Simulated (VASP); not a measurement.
# LiZnF3 (C2/m) in VASP: single point with PBE

Aim: the single point of LiZnF3 with PBE.

Everything below comes from runs of VASP 6.6.1. Logs are shortened: lines on timing, memory, paths and dates and some standing lists are left out, and cuts for length are marked.

## Step 1: The cell of the first run

Symmetry: C2/m, No. 12, monoclinic system. Conventional cell: a = 5.842 Å, b = 5.848 Å, c = 3.967 Å, α = 90.00°, β = 90.72°, γ = 90.00°. Within 2.7 Å of Li (site symmetry 2/m) lie 4 F at 2.07 Å. Zn (site symmetry 2/m) has 6 F at 1.98 to 2.07 Å within 2.6 Å. Within 2.7 Å of F (site symmetry -1) lie 2 Li at 2.07 Å and 2 Zn at 2.07 Å. Within 2.6 Å of F (site symmetry 2/m) lie 2 Zn at 1.98 Å.

The cell was generated, and may not be a known phase.

## Step 2: Single point, PBE

The input, INCAR:

```
PREC     = Accurate       # precision mode
ENCUT    = 750            # plane-wave cutoff, eV
EDIFF    = 1E-6           # SCF threshold, eV
ISMEAR   = 0              # smearing method
SIGMA    = 0.1            # smearing width, eV
LREAL    = F              # projectors in reciprocal space
LASPH    = T              # aspherical terms in the spheres
NELM     = 120            # most SCF steps
ALGO     = Normal         # electronic algorithm
ISIF     = 2              # what is computed and relaxed
LWAVE    = F              # write WAVECAR
LCHARG   = T              # write CHGCAR
GGA      = PE             # functional
LELF     = T              # ELF
LVHAR    = T            
NBANDS   = 26             # bands
GGA_COMPAT= F
```

The input, KPOINTS:

```
regular mesh
0
Gamma
  4 4 4
```

The input, POSCAR:

```
LiZnF3
1.0
    2.9171895372     -2.9241167120      0.1455373034
    2.9171895372      2.9241167120      0.1455373034
   -0.2475079673      0.0000000000      3.9596565245
Li Zn F
1 1 3
Direct
    0.0000000000      0.0000000000      0.0000000000
    0.5000000000      0.5000000000      0.0000000000
    0.0000000000      0.5000000000      0.0000000000
    0.5000000000      0.0000000000      0.0000000000
    0.5000000000      0.5000000000      0.5000000000
```

Potentials or basis: VASP PAW PBE potentials, release 64 (Li_sv, Zn, F).

Command:

```bash
cat potpaw_PBE.64/Li_sv/POTCAR potpaw_PBE.64/Zn/POTCAR potpaw_PBE.64/F/POTCAR > POTCAR
mpirun -np 1 vasp_std > vasp.out
```

OUTCAR:

```text
PREC = Accurate
   ENCUT = 750
   EDIFF = 1E-6
   ISMEAR = 0
   LREAL = F
   LASPH = T
   NELM = 120
   ISIF = 2
   GGA = PE

 ion  position               nearest neighbor table
   1  0.000  0.000  0.000-   3 2.07   4 2.07   3 2.07   4 2.07
   2  0.500  0.500  0.000-   5 1.98   5 1.98   3 2.07   4 2.07   4 2.07   3 2.07
   3  0.000  0.500  0.000-   1 2.07   2 2.07   1 2.07   2 2.07
   4  0.500  0.000  0.000-   1 2.07   2 2.07   2 2.07   1 2.07
   5  0.500  0.500  0.500-   2 1.98   2 1.98

  LATTYP: Found a base centered monoclinic cell.
 ALAT       =     5.8416353541
 B/A-ratio  =     1.0011294902
 C/A-ratio  =     0.6791564839
 COS(beta)  =    -0.0125776522

  Lattice vectors:

 A1 = (   2.9171895372,  -2.9241167120,   0.1455373034)
 A2 = (   2.9171895372,   2.9241167120,   0.1455373034)
 A3 = (  -0.2475079673,   0.0000000000,   3.9596565245)

Analysis of symmetry for initial positions (statically):
=====================================================================
 Subroutine PRICEL returns:
 Original cell was already a primitive cell.

 Routine SETGRP: Setting up the symmetry group for a
 base centered monoclinic supercell.

 Subroutine GETGRP returns: Found  4 space group operations
 (whereof  4 operations were pure point group operations)
 out of a pool of  4 trial point group operations.

The static configuration has the point symmetry C_2h.

Analysis of symmetry for dynamics (positions and initial velocities):
=====================================================================
 Subroutine PRICEL returns:
 Original cell was already a primitive cell.

 Routine SETGRP: Setting up the symmetry group for a
 base centered monoclinic supercell.

 Subroutine GETGRP returns: Found  4 space group operations
 (whereof  4 operations were pure point group operations)
 out of a pool of  4 trial point group operations.

The dynamic configuration has the point symmetry C_2h.

 Subroutine INISYM returns: Found  4 space group operations
 (whereof  4 operations are pure point group operations),
 and found     1 'primitive' translations

----------------------------------------------------------------------------------------

                                     Primitive cell

  volume of cell :      67.7640

  direct lattice vectors                    reciprocal lattice vectors
     2.917189537 -2.924116712  0.145537303     0.170865008 -0.170991807  0.010680333
     2.917189537  2.924116712  0.145537303     0.170865008  0.170991807  0.010680333
    -0.247507967  0.000000000  3.959656525    -0.012560298  0.000000000  0.251762046

  length of vectors
     4.132993400  4.132993400  3.967384527     0.241965118  0.241965118  0.252075165

  position of ions in fractional coordinates (direct lattice)
     0.000000000  0.000000000  0.000000000
     0.500000000  0.500000000  1.000000000
     0.000000000  0.500000000  1.000000000
     0.500000000  0.000000000  1.000000000
     0.500000000  0.500000000  0.500000000

  ion indices of the primitive-cell ions
   primitive index   ion index
                 1           1
                 2           2
                 3           3
                 4           4
                 5           5

----------------------------------------------------------------------------------------

 KPOINTS: regular mesh

Automatic generation of k-mesh.
 Grid dimensions read from file:
 generate k-points for:    4    4    4

 Generating k-lattice:

  Cartesian coordinates                     Fractional coordinates (reciprocal lattice)
     0.042716252 -0.042747952  0.002670083     0.250000000  0.000000000  0.000000000
     0.042716252  0.042747952  0.002670083     0.000000000  0.250000000  0.000000000
    -0.003140074  0.000000000  0.062940511    -0.000000000 -0.000000000  0.250000000

  Length of vectors
     0.060491280  0.060491280  0.063018791

  Shift w.r.t. Gamma in fractional coordinates (k-lattice)
     0.000000000  0.000000000  0.000000000

 Subroutine IBZKPT returns following result:
 ===========================================

 Found     24 irreducible k-points:

 Following reciprocal coordinates:
            Coordinates               Weight
  0.000000  0.000000  0.000000      1.000000
  0.250000 -0.000000 -0.000000      4.000000
  0.500000 -0.000000 -0.000000      2.000000
  0.250000  0.250000 -0.000000      2.000000
  0.500000  0.250000  0.000000      4.000000
 -0.250000  0.250000  0.000000      2.000000
[... 16 lines left out ...]
 -0.250000  0.250000  0.500000      2.000000
  0.500000  0.500000  0.500000      1.000000
   k-points           NKPTS =     24   k-points in BZ     NKDIM =     24   number of bands    NBANDS=     26
   number of dos      NEDOS =    301   number of ions     NIONS =      5
   total plane-waves  NPLWV =  57600
   dimension x,y,z NGX =    40 NGY =   40 NGZ =   36
   dimension x,y,z NGXF=    80 NGYF=   80 NGZF=   72
   ions per type =               1   1   3
   NGX,Y,Z   is equivalent  to a cutoff of  16.09, 16.09, 15.09 a.u.
   NGXF,Y,Z  is equivalent  to a cutoff of  32.18, 32.18, 30.17 a.u.
 SYSTEM =  unknown system
   PREC   = accura    normal or accurate (medium, high low for compatibility)
   ISTART =      0    job   : 0-new  1-cont  2-samecut
   ICHARG =      2    charge: 1-file 2-atom 10-const
   ISPIN  =      1    spin polarized calculation?
   LNONCOLLINEAR =      F non collinear calculations
   LSORBIT =      F    spin-orbit coupling
   LASPH  =      T    aspherical Exc in radial PAW
   ENCUT  =  750.0 eV  55.12 Ry    7.42 a.u.   9.23  9.23  8.86*2*pi/ulx,y,z
   NELM   =    120;   NELMIN=  2; NELMDL= -5     # of ELM steps
   EDIFF  = 0.1E-05   stopping-criterion for ELM
   LREAL  =      F    real-space projection
   EDIFFG = 0.1E-04   stopping-criterion for IOM
   NSW    =      0    number of steps for IOM
   IBRION =     -1    ionic relax: 0-MD 1-quasi-New 2-CG
   NFREE  =      0    steps in history (QN), initial steepest desc. (CG)
   ISIF   =      2    stress and relaxation
   ISYM   =      2    0-nonsym 1-usesym 2-fastsym
   POTIM  = 0.5000    time-step for ionic-motion
   TEBEG  =    0.0;   TEEND  =   0.0 temperature during run
   PSTRESS=    0.0 pullay stress
   NELECT =      36.0000    total number of electrons
   NUPDOWN=      -1.0000    fix difference up-down
   EMIN   =  10.00;   EMAX   =-10.00  energy-range for DOS
   EFERMI =   0.00;   METHOD = LEGACY
   ISMEAR =     0;   SIGMA  =   0.10  broadening in eV -4-tet -1-fermi 0-gaus
   EFERMI_NEDOS =   21; number of points for ismear=-14 and -15
   IALGO  =     38    algorithm
   IMIX   =      4    mixing-type and parameters
     AMIX     =   0.40;   BMIX     =  1.00
     AMIX_MAG =   1.60;   BMIX_MAG =  1.00
  volume/ion in A,a.u.               =      13.55        91.46
  Fermi-wavevector in a.u.,A,eV,Ry     =   1.325896  2.505579 23.919027  1.757999
  Thomas-Fermi vector in A             =   2.455323
   LORBIT       =      0    0 simple, 1 ext, 2 COOP (PROOUT), +10 PAW based schemes
   GGA     = PE    functional components
   LHFCALC =     F    Hartree Fock is set to
   AEXX    =    0.0000 exact exchange contribution
   IVDW    =     0    specifies the selected vdW correction
   LEPSILON=     F    determine dielectric tensor
   LRPA    =     F    only Hartree local field effects (RPA)
 non-spin polarized calculation
 Gauss-broadening in eV      SIGMA  =   0.10
  energy-cutoff  :      750.00
  volume of cell :       67.76
 maximum number of plane-waves:      3178
 NGX is ok and might be reduce to    40

 number of electron      35.9999995 magnetization

 Free energy of the ion-electron system (eV)
  ---------------------------------------------------
  ext. energy  EPLUGINS =         0.00000000
  ---------------------------------------------------
  free energy    TOTEN  =       -20.60186143 eV

  energy without entropy =      -20.60186143  energy(sigma->0) =      -20.60186143

 E-fermi :  -1.0318     XC(G=0):  -8.4740

 val. band max:       -1.5224276385   @ k =   0.5000   0.5000   0.5000
 cond. band min:       1.7558180307   @ k =   0.0000   0.0000   0.0000
 fundamental gap:      3.2782456692
 Fermi energy:        -1.0317685930

 k-point     1 :       0.0000    0.0000    0.0000
  band No.  band energies     occupation
      1     -45.6958      2.00000
      2     -23.5575      2.00000
      3     -23.1186      2.00000
      4     -22.2156      2.00000
      5      -6.3134      2.00000
      6      -6.3130      2.00000
[... 18 lines left out ...]
     25      13.1247      0.00000
     26      13.8728      0.00000

 k-point     2 :       0.2500   -0.0000   -0.0000
  band No.  band energies     occupation
      1     -45.6955      2.00000
      2     -23.4852      2.00000
      3     -23.1656      2.00000
      4     -22.2297      2.00000
      5      -6.8782      2.00000
      6      -6.2180      2.00000
[... 18 lines left out ...]
     25      13.2815      0.00000
     26      13.3586      0.00000

 k-point     3 :       0.5000   -0.0000   -0.0000
  band No.  band energies     occupation
      1     -45.6951      2.00000
      2     -23.3702      2.00000
      3     -23.2544      2.00000
      4     -22.2446      2.00000
      5      -7.3159      2.00000
      6      -6.0131      2.00000
[... 18 lines left out ...]
     25      11.9749      0.00000
     26      12.7298      0.00000

 k-point     4 :       0.2500    0.2500   -0.0000
  band No.  band energies     occupation
      1     -45.6951      2.00000
      2     -23.4224      2.00000
      3     -23.1972      2.00000
      4     -22.2473      2.00000
      5      -6.9837      2.00000
      6      -6.7152      2.00000
[... 18 lines left out ...]
     25      12.9697      0.00000
     26      13.4419      0.00000
[... 496 lines left out ...]
      1     -45.6947      2.00000
      2     -23.2940      2.00000
      3     -23.2548      2.00000
      4     -22.1934      2.00000
      5      -7.6731      2.00000
      6      -6.9809      2.00000
[... 18 lines left out ...]
     25      11.3796      0.00000
     26      12.0398      0.00000

 k-point    23 :      -0.2500    0.2500    0.5000
  band No.  band energies     occupation
      1     -45.6950      2.00000
      2     -23.3773      2.00000
      3     -23.1889      2.00000
      4     -22.1969      2.00000
      5      -7.3369      2.00000
      6      -6.8065      2.00000
[... 18 lines left out ...]
     25      12.0052      0.00000
     26      12.6403      0.00000

 k-point    24 :       0.5000    0.5000    0.5000
  band No.  band energies     occupation
      1     -45.6943      2.00000
      2     -23.2650      2.00000
      3     -23.2635      2.00000
      4     -22.1900      2.00000
      5      -7.9627      2.00000
      6      -7.0363      2.00000
[... 18 lines left out ...]
     25      10.8117      0.00000
     26      10.9002      0.00000

------------------------ aborting loop because EDIFF is reached ----------------------------------------

  FORCE on cell =-STRESS in cart. coord.  units (eV):
  Direction    XX          YY          ZZ          XY          YZ          ZX
  --------------------------------------------------------------------------------------
  -------------------------------------------------------------------------------------
  Total        0.0813435      0.0527918      0.1808257      0.0000000      0.0000000      0.0664301
  in kB        1.9232440      1.2481821      4.2753487      0.0000000      0.0000000      1.5706382
  external PRESSURE =       2.4822583 kB  Pullay stress =       0.0000000 kB

 VOLUME and BASIS-vectors are now :
 -----------------------------------------------------------------------------
  energy-cutoff  :      750.00
  volume of cell :       67.76
      direct lattice vectors                 reciprocal lattice vectors
     2.917189537 -2.924116712  0.145537303     0.170865008 -0.170991807  0.010680333
     2.917189537  2.924116712  0.145537303     0.170865008  0.170991807  0.010680333
    -0.247507967  0.000000000  3.959656525    -0.012560298  0.000000000  0.251762046

 POSITION                                       TOTAL-FORCE (eV/Angst)
 -----------------------------------------------------------------------------------
      0.00000      0.00000      0.00000        -0.000000      0.000000      0.000000
      2.91719      0.00000      0.14554         0.000000     -0.000000      0.000000
      1.45859      1.46206      0.07277        -0.000000      0.000000      0.000000
      1.45859     -1.46206      0.07277         0.000000      0.000000     -0.000000
      2.79344      0.00000      2.12537        -0.000000      0.000000      0.000000
 -----------------------------------------------------------------------------------
    total drift:                                0.000000      0.000000     -0.000000

  FREE ENERGIE OF THE ION-ELECTRON SYSTEM (eV)
  ---------------------------------------------------
  free  energy   TOTEN  =       -20.6018614300 eV

  energy  without entropy=      -20.6018614300  energy(sigma->0) =      -20.60186143
```

Run time: 62 s. Hardware: 1 thread of Intel Xeon (Emerald Rapids), shared host; peak memory 0.26 GiB.

What came out:

| Property | Result |
| --- | --- |
| Free energy | -20.6019 eV |
| Pressure | 0.2 GPa |
| Band gap on the k mesh | 3.28 eV (least direct gap 4.79 eV) |

Levels at points of the mesh, in eV from the valence-band top:
| k point | band 15 | band 16 | band 17 | band 18 | band 19 | band 20 | band 21 | band 22 |
| --- | --- | --- | --- | --- | --- | --- | --- | --- |
| (0.00, 0.00, 0.00) | -2.40 | -2.16 | -1.51 | -1.51 | 3.28 | 7.79 | 11.54 | 12.02 |
| (0.50, 0.00, 0.00) | -2.15 | -2.01 | -1.88 | -1.50 | 5.78 | 7.16 | 11.01 | 11.27 |
| (0.50, 0.50, 0.00) | -2.13 | -1.95 | -1.95 | -0.70 | 7.90 | 8.32 | 8.33 | 8.52 |
| (0.00, 0.00, 0.50) | -2.54 | -1.67 | -1.25 | -1.25 | 6.25 | 6.81 | 11.72 | 12.44 |
| (0.50, 0.00, 0.50) | -2.30 | -1.23 | -1.16 | -0.17 | 7.48 | 7.96 | 9.14 | 9.69 |
| (0.50, 0.50, 0.50) | -1.15 | -1.14 | -0.70 | 0.00 | 7.06 | 8.70 | 8.71 | 9.78 |
